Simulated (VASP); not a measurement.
In2Bi, 3 atoms in the cell. Symmetry: P6/mmm, No. 191, hexagonal system. Conventional cell: a = 5.612 Å, b = 5.612 Å, c = 3.308 Å, α = 90.00°, β = 90.00°, γ = 120.00°. Within 4.3 Å of In (site symmetry -6m2) lie 5 In at 3.24 to 3.31 Å and 6 Bi at 3.64 Å. Within 4.4 Å of Bi (site symmetry 6/mmm) lie 2 Bi at 3.31 Å and 12 In at 3.64 Å. 

| Quantity | Value |
| --- | --- |
| Program | VASP 6.6.1 |
| Task | single point |
| Functional | LDA |
| Potentials or basis | VASP PAW LDA potentials, release 64 (In_d, Bi_d) |
| Cutoff | 520 eV |
| k mesh | 6 × 6 × 9 |
| Occupations | methfessel-paxton, width 0.1 eV |
| Spin | no spin polarisation |
| Dipole correction | no |
| Further INCAR settings | ALGO = Normal; EDIFF = 1e-07; NBANDS = 28 |

Potentials or basis: VASP PAW LDA potentials, release 64 (In_d, Bi_d).

Launch:

```sh
$ cat potpaw_LDA.64/In_d/POTCAR potpaw_LDA.64/Bi_d/POTCAR > POTCAR
$ mpirun -np 1 vasp_std > vasp.out
```

Hardware: 1 thread of Oxide Virtual Turin-like Processor, on a shared host.

Q: Estimate the wall time of this run.

A: It took 59 s on 1 thread of Oxide Virtual Turin-like Processor, with other jobs on the host, peak memory 0.19 GiB. Counts: scf iterations 11, k points 35.
